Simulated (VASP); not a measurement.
Set up this calculation in VASP 6.6.1, as the native input.

```
Task                   : single point
Functional             : PBE
Dispersion             : D3(BJ)
Potentials or basis    : VASP PAW PBE potentials, release 64 (Pb_d, S)
Cutoff                 : 520 eV
k mesh                 : 8 × 8 × 4
Occupations            : gaussian, width 0.02 eV
Spin                   : no spin polarisation
Dipole correction      : no
Further INCAR settings : ALGO = Normal; EDIFF = 1e-06; NBANDS = 28
```

The structure of PbS lies in POSCAR:

```
PbS
1.0
    2.9590534504     -2.9645926993      0.1814803351
    2.9590534504      2.9645926993      0.1814803351
   -0.3641964991      0.0000000000      5.9387847248
Pb S
2 2
Direct
    0.7500168829      0.7500168829      0.7499299700
    0.2499831171      0.2499831171      0.2500700300
    0.2500274686      0.2500274686      0.7497205563
    0.7499725314      0.7499725314      0.2502794437
```

One way to write it, as run:

INCAR

```
PREC = Accurate
ENCUT = 520
EDIFF = 1E-6
ISMEAR = 0
SIGMA = 0.02
LREAL = False
LASPH = True
NELM = 100
ALGO = Normal
ISIF = 2
LWAVE = False
LCHARG = False
GGA = PE
IVDW = 12
NBANDS = 28
```

KPOINTS

```
Automatic mesh
0
Gamma
  8 8 4
```

Potentials or basis: VASP PAW PBE potentials, release 64 (Pb_d, S).

Launch:

```bash
$ cat potpaw_PBE.64/Pb_d/POTCAR potpaw_PBE.64/S/POTCAR > POTCAR
$ mpirun -np 1 vasp_std > vasp.out
```

Results of the run:

| Item | Value |
| --- | --- |
| Pressure | -0.1 GPa |
| Band gap on the k mesh | 0.37 eV |
| Dispersion energy per atom | -0.346 eV |

Caveat: spin-orbit coupling is left out, which moves the levels of the heavy elements.

Wall time 89 s on 1 thread of Intel(R) Xeon(R) Platinum 8488C (Sapphire Rapids) (shared host), peak memory 0.34 GiB.
